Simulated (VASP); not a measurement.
# CoSi2 in VASP: further runs

Runs on CoSi2. Level: PBE. Tasks: single point.

Everything below comes from runs of VASP 6.6.1. Logs are shortened: lines on timing, memory, paths and dates and some standing lists are left out, and cuts for length are marked.

## (1) The cell of the first run

Symmetry: I4/mmm, No. 139, tetragonal system. Conventional cell: a = 3.794 Å, b = 3.794 Å, c = 5.311 Å, α = 90.00°, β = 90.00°, γ = 90.00°. Co (site symmetry 4/mmm) has 8 Si at 2.32 Å within 3.1 Å. Within 3.1 Å of Si (site symmetry -4m2) lie 4 Co at 2.32 Å and 6 Si at 2.66 to 2.68 Å.

## (2) Single point, PBE, collinear spin, ferromagnetic start (zz strain of -1 %)

INCAR

```
ALGO = Normal ; EDIFF = 1E-6
ENCUT = 600 ; GGA = PE
GGA_COMPAT = F ; ISIF = 2
ISMEAR = -1 ; ISPIN = 2
LASPH = T ; LCHARG = F
LMAXMIX = 4 ; LORBIT = 11
LREAL = F ; LWAVE = F
MAGMOM = 2 0 0 ; NBANDS = 20
NELM = 200 ; PREC = Accurate
SIGMA = 0.05
```

KPOINTS

```
k-points
0
Gamma
  11 11 11
```

POSCAR

```
CoSi2
1.0
    0.0000000000      2.6825000000      2.6556750000
    2.6825000000      0.0000000000      2.6556750000
    2.6825000000      2.6825000000      0.0000000000
Co Si
1 2
Direct
    0.0000000000      0.0000000000      0.0000000000
    0.2500000000      0.2500000000      0.2500000000
    0.7500000000      0.7500000000      0.7500000000
```

Potentials or basis: VASP PAW PBE potentials, release 64 (Co, Si).

Command:

```sh
$ cat potpaw_PBE.64/Co/POTCAR potpaw_PBE.64/Si/POTCAR > POTCAR
$ mpirun -np 1 vasp_std > vasp.out
```

OUTCAR:

```text
EDIFF = 1E-6
   ENCUT = 600
   GGA = PE
   ISIF = 2
   ISMEAR = -1
   ISPIN = 2
   LASPH = T
   LORBIT = 11
   LREAL = F
   NELM = 200
   PREC = Accurate

 ion  position               nearest neighbor table
   1  0.000  0.000  0.000-   3 2.32   3 2.32   3 2.32   2 2.32   3 2.32   2 2.32   2 2.32   2 2.32

   2  0.250  0.250  0.250-   1 2.32   1 2.32   1 2.32   1 2.32   3 2.66   3 2.66   3 2.68   3 2.68
                             3 2.68   3 2.68
   3  0.750  0.750  0.750-   1 2.32   1 2.32   1 2.32   1 2.32   2 2.66   2 2.66   2 2.68   2 2.68
                             2 2.68   2 2.68

  LATTYP: Found a body centered tetragonal cell.
 ALAT       =     3.7936278811
 C/A-ratio  =     1.4000714267

  Lattice vectors:

 A1 = (   0.0000000000,  -2.6825000000,  -2.6556750000)
 A2 = (   0.0000000000,   2.6825000000,  -2.6556750000)
 A3 = (   2.6825000000,   0.0000000000,   2.6556750000)

Analysis of symmetry for initial positions (statically):
=====================================================================
 Subroutine PRICEL returns:
 Original cell was already a primitive cell.

 Routine SETGRP: Setting up the symmetry group for a
 body centered tetragonal supercell.

 Subroutine GETGRP returns: Found 16 space group operations
 (whereof 16 operations were pure point group operations)
 out of a pool of 16 trial point group operations.

The static configuration has the point symmetry D_4h.

Analysis of symmetry for dynamics (positions and initial velocities):
=====================================================================
 Subroutine PRICEL returns:
 Original cell was already a primitive cell.

 Routine SETGRP: Setting up the symmetry group for a
 body centered tetragonal supercell.

 Subroutine GETGRP returns: Found 16 space group operations
 (whereof 16 operations were pure point group operations)
 out of a pool of 16 trial point group operations.

The dynamic configuration has the point symmetry D_4h.

Analysis of structural, dynamic, and magnetic symmetry:
=====================================================================
 Subroutine PRICEL returns:
 Original cell was already a primitive cell.

 Routine SETGRP: Setting up the symmetry group for a
 body centered tetragonal supercell.

 Subroutine GETGRP returns: Found 16 space group operations
 (whereof 16 operations were pure point group operations)
 out of a pool of 16 trial point group operations.

The overall configuration has the point symmetry D_4h.

 Subroutine INISYM returns: Found 16 space group operations
 (whereof 16 operations are pure point group operations),
 and found     1 'primitive' translations

----------------------------------------------------------------------------------------

                                     Primitive cell

  volume of cell :      38.2194

  direct lattice vectors                    reciprocal lattice vectors
     0.000000000  2.682500000  2.655675000    -0.186393290  0.186393290  0.188276050
     2.682500000  0.000000000  2.655675000     0.186393290 -0.186393290  0.188276050
     2.682500000  2.682500000  0.000000000     0.186393290  0.186393290 -0.188276050

  length of vectors
     3.774707400  3.774707400  3.793627881     0.323933308  0.323933308  0.323933308

  position of ions in fractional coordinates (direct lattice)
     0.000000000  0.000000000  0.000000000
     0.250000000  0.250000000  0.250000000
     0.750000000  0.750000000  0.750000000

  ion indices of the primitive-cell ions
   primitive index   ion index
                 1           1
                 2           2
                 3           3

----------------------------------------------------------------------------------------

 KPOINTS: k-points

Automatic generation of k-mesh.
 Grid dimensions read from file:
 generate k-points for:   11   11   11

 Generating k-lattice:

  Cartesian coordinates                     Fractional coordinates (reciprocal lattice)
    -0.016944845  0.016944845  0.017116005     0.090909091  0.000000000  0.000000000
     0.016944845 -0.016944845  0.017116005     0.000000000  0.090909091  0.000000000
     0.016944845  0.016944845 -0.017116005    -0.000000000 -0.000000000  0.090909091

  Length of vectors
     0.029448483  0.029448483  0.029448483

  Shift w.r.t. Gamma in fractional coordinates (k-lattice)
     0.000000000  0.000000000  0.000000000

 Subroutine IBZKPT returns following result:
 ===========================================

 Found    126 irreducible k-points:

 Following reciprocal coordinates:
            Coordinates               Weight
  0.000000  0.000000  0.000000      1.000000
  0.090909 -0.000000  0.000000      8.000000
  0.181818  0.000000  0.000000      8.000000
  0.272727  0.000000  0.000000      8.000000
  0.363636 -0.000000  0.000000      8.000000
  0.454545 -0.000000  0.000000      8.000000
[... 16 lines left out ...]
 -0.272727  0.181818  0.000000      8.000000
 -0.181818  0.181818  0.000000      4.000000
 [... further k-points ...]
   k-points           NKPTS =    126   k-points in BZ     NKDIM =    126   number of bands    NBANDS=     20
   number of dos      NEDOS =    301   number of ions     NIONS =      3
   total plane-waves  NPLWV =  27000
   dimension x,y,z NGX =    30 NGY =   30 NGZ =   30
   dimension x,y,z NGXF=    60 NGYF=   60 NGZF=   60
   ions per type =               1   2
   NGX,Y,Z   is equivalent  to a cutoff of  13.21, 13.21, 13.15 a.u.
   NGXF,Y,Z  is equivalent  to a cutoff of  26.43, 26.43, 26.29 a.u.
 SYSTEM =  unknown system
   PREC   = accura    normal or accurate (medium, high low for compatibility)
   ISTART =      0    job   : 0-new  1-cont  2-samecut
   ICHARG =      2    charge: 1-file 2-atom 10-const
   ISPIN  =      2    spin polarized calculation?
   LNONCOLLINEAR =      F non collinear calculations
   LSORBIT =      F    spin-orbit coupling
   LASPH  =      T    aspherical Exc in radial PAW
   ENCUT  =  600.0 eV  44.10 Ry    6.64 a.u.   7.54  7.54  7.58*2*pi/ulx,y,z
   NELM   =    200;   NELMIN=  2; NELMDL= -5     # of ELM steps
   EDIFF  = 0.1E-05   stopping-criterion for ELM
   LREAL  =      F    real-space projection
   EDIFFG = 0.1E-04   stopping-criterion for IOM
   NSW    =      0    number of steps for IOM
   IBRION =     -1    ionic relax: 0-MD 1-quasi-New 2-CG
   NFREE  =      0    steps in history (QN), initial steepest desc. (CG)
   ISIF   =      2    stress and relaxation
   ISYM   =      2    0-nonsym 1-usesym 2-fastsym
   POTIM  = 0.5000    time-step for ionic-motion
   TEBEG  =    0.0;   TEEND  =   0.0 temperature during run
   PSTRESS=    0.0 pullay stress
   NELECT =      17.0000    total number of electrons
   NUPDOWN=      -1.0000    fix difference up-down
   EMIN   =  10.00;   EMAX   =-10.00  energy-range for DOS
   EFERMI =   0.00;   METHOD = LEGACY
   ISMEAR =    -1;   SIGMA  =   0.05  broadening in eV -4-tet -1-fermi 0-gaus
   EFERMI_NEDOS =   21; number of points for ismear=-14 and -15
   IALGO  =     38    algorithm
   IMIX   =      4    mixing-type and parameters
     AMIX     =   0.40;   BMIX     =  1.00
     AMIX_MAG =   1.60;   BMIX_MAG =  1.00
  volume/ion in A,a.u.               =      12.74        85.97
  Fermi-wavevector in a.u.,A,eV,Ry     =   1.249673  2.361539 21.247978  1.561682
  Thomas-Fermi vector in A             =   2.383703
   LORBIT       =     11    0 simple, 1 ext, 2 COOP (PROOUT), +10 PAW based schemes
   GGA     = PE    functional components
   LHFCALC =     F    Hartree Fock is set to
   AEXX    =    0.0000 exact exchange contribution
   IVDW    =     0    specifies the selected vdW correction
   LEPSILON=     F    determine dielectric tensor
   LRPA    =     F    only Hartree local field effects (RPA)
 spin polarized calculation
  energy-cutoff  :      600.00
  volume of cell :       38.22
 maximum number of plane-waves:      1301
 NGX is ok and might be reduce to    30

 number of electron      17.0000004 magnetization      -0.0008275

 number of electron      17.0000004 magnetization       0.0001793

 Free energy of the ion-electron system (eV)
  ---------------------------------------------------
  ext. energy  EPLUGINS =         0.00000000
  ---------------------------------------------------
  free energy    TOTEN  =       -19.29844072 eV

  energy without entropy =      -19.29028690  energy(sigma->0) =      -19.29436381

 E-fermi :  10.1552     XC(G=0): -11.7699

 val. band max:       10.1464109396   @ k =  -0.2727   0.0000   0.2727
 cond. band min:      10.1562562855   @ k =   0.3636  -0.0000   0.1818
 fundamental gap:      0.0098453460
 Fermi energy:        10.1551843729

 spin component 1

 k-point     1 :       0.0000    0.0000    0.0000
  band No.  band energies     occupation
      1      -3.0037      1.00000
      2       6.0270      1.00000
      3       6.0769      1.00000
      4       6.0769      1.00000
      5       8.2119      1.00000
      6       8.2595      1.00000
[... 12 lines left out ...]
     19      20.7264      0.00000
     20      25.2143      0.00000

 k-point     2 :       0.0909   -0.0000    0.0000
  band No.  band energies     occupation
      1      -2.8777      1.00000
      2       5.7495      1.00000
      3       6.0918      1.00000
      4       6.1204      1.00000
      5       8.1747      1.00000
      6       8.2218      1.00000
[... 12 lines left out ...]
     19      21.2869      0.00000
     20      25.6068      0.00000
[... 465 lines left out ...]
      3       5.4417      1.00000
      4       6.9237      1.00000
      5       7.4823      1.00000
      6       7.9038      1.00000
[... 12 lines left out ...]
     19      26.2798      0.00000
     20      27.4607      0.00000

 k-point    24 :      -0.1818    0.1818    0.0000
  band No.  band energies     occupation
      1      -1.6937      1.00000
      2       4.0365      1.00000
      3       5.6736      1.00000
      4       6.7163      1.00000
      5       7.5931      1.00000
      6       8.3679      1.00000
[... 12 lines left out ...]
     19      24.2784      0.00000
     20      26.2131      0.00000

 [... further k-points ...]

 spin component 2

 k-point     1 :       0.0000    0.0000    0.0000
  band No.  band energies     occupation
      1      -3.0037      1.00000
      2       6.0270      1.00000
      3       6.0769      1.00000
      4       6.0769      1.00000
      5       8.2119      1.00000
      6       8.2595      1.00000
[... 12 lines left out ...]
     19      20.7268      0.00000
     20      25.2144      0.00000

 k-point     2 :       0.0909   -0.0000    0.0000
  band No.  band energies     occupation
      1      -2.8777      1.00000
      2       5.7495      1.00000
      3       6.0917      1.00000
      4       6.1204      1.00000
      5       8.1747      1.00000
      6       8.2218      1.00000
[... 12 lines left out ...]
     19      21.2872      0.00000
     20      25.6069      0.00000
[... 465 lines left out ...]
      3       5.4417      1.00000
      4       6.9237      1.00000
      5       7.4824      1.00000
      6       7.9038      1.00000
[... 12 lines left out ...]
     19      26.2798      0.00000
     20      27.4608      0.00000

 k-point    24 :      -0.1818    0.1818    0.0000
  band No.  band energies     occupation
      1      -1.6937      1.00000
      2       4.0365      1.00000
      3       5.6736      1.00000
      4       6.7163      1.00000
      5       7.5931      1.00000
      6       8.3680      1.00000
[... 12 lines left out ...]
     19      24.2786      0.00000
     20      26.2133      0.00000

 [... further k-points ...]

------------------------ aborting loop because EDIFF is reached ----------------------------------------

  FORCE on cell =-STRESS in cart. coord.  units (eV):
  Direction    XX          YY          ZZ          XY          YZ          ZX
  --------------------------------------------------------------------------------------
  -------------------------------------------------------------------------------------
  Total        0.1843820      0.1843820      0.4209739      0.0000000     -0.0000000      0.0000000
  in kB        7.7293816      7.7293816     17.6474266      0.0000000     -0.0000000      0.0000000
  external PRESSURE =      11.0353966 kB  Pullay stress =       0.0000000 kB

 VOLUME and BASIS-vectors are now :
 -----------------------------------------------------------------------------
  energy-cutoff  :      600.00
  volume of cell :       38.22
      direct lattice vectors                 reciprocal lattice vectors
     0.000000000  2.682500000  2.655675000    -0.186393290  0.186393290  0.188276050
     2.682500000  0.000000000  2.655675000     0.186393290 -0.186393290  0.188276050
     2.682500000  2.682500000  0.000000000     0.186393290  0.186393290 -0.188276050

 POSITION                                       TOTAL-FORCE (eV/Angst)
 -----------------------------------------------------------------------------------
      0.00000      0.00000      0.00000         0.000000      0.000000      0.000000
      1.34125      1.34125      1.32784         0.000000      0.000000      0.000000
      4.02375      4.02375      3.98351        -0.000000     -0.000000      0.000000
 -----------------------------------------------------------------------------------
    total drift:                                0.000000     -0.000000     -0.000000

  FREE ENERGIE OF THE ION-ELECTRON SYSTEM (eV)
  ---------------------------------------------------
  free  energy   TOTEN  =       -19.2984407219 eV

  energy  without entropy=      -19.2902869050  energy(sigma->0) =      -19.29436381

 total charge

# of ion       s       p       d       tot
------------------------------------------
    1        0.543   0.726   7.600   8.868
    2        0.717   0.877   0.000   1.593
    3        0.717   0.877   0.000   1.593
--------------------------------------------------
tot          1.976   2.479   7.600  12.055

 magnetization (x)

# of ion       s       p       d       tot
------------------------------------------
    1        0.000   0.000   0.000   0.000
    2        0.000  -0.000   0.000   0.000
    3        0.000  -0.000   0.000   0.000
--------------------------------------------------
tot          0.000   0.000   0.000   0.000
```

Run time: 3.4 min. Hardware: 1 thread of Oxide Virtual Turin-like, shared host; peak memory 0.28 GiB.

What came out:

```yaml
Free_energy: -19.2984 eV
Pressure: 1.1 GPa
Net_moment: 0.00 μB per cell
Valence_electrons_inside_the_program's_atomic_spheres: Co 8.87; Si 1.59
```

Levels at points of the mesh, in eV from the Fermi level:
Spin up:
| k point | band 7 | band 8 | band 9 | band 10 | band 11 | band 12 |
| --- | --- | --- | --- | --- | --- | --- |
| (0.00, 0.00, 0.00) | 0.81 | 3.34 | 3.42 | 3.42 | 3.48 | 3.48 |
Spin down:
| k point | band 7 | band 8 | band 9 | band 10 | band 11 | band 12 |
| --- | --- | --- | --- | --- | --- | --- |
| (0.00, 0.00, 0.00) | 0.81 | 3.34 | 3.42 | 3.42 | 3.48 | 3.48 |

Caveat: the cell differs from its parent crystal (zz strain of -1 %); the moments typed at the start vanished in this run.

(Continued in part 2 of 2.)
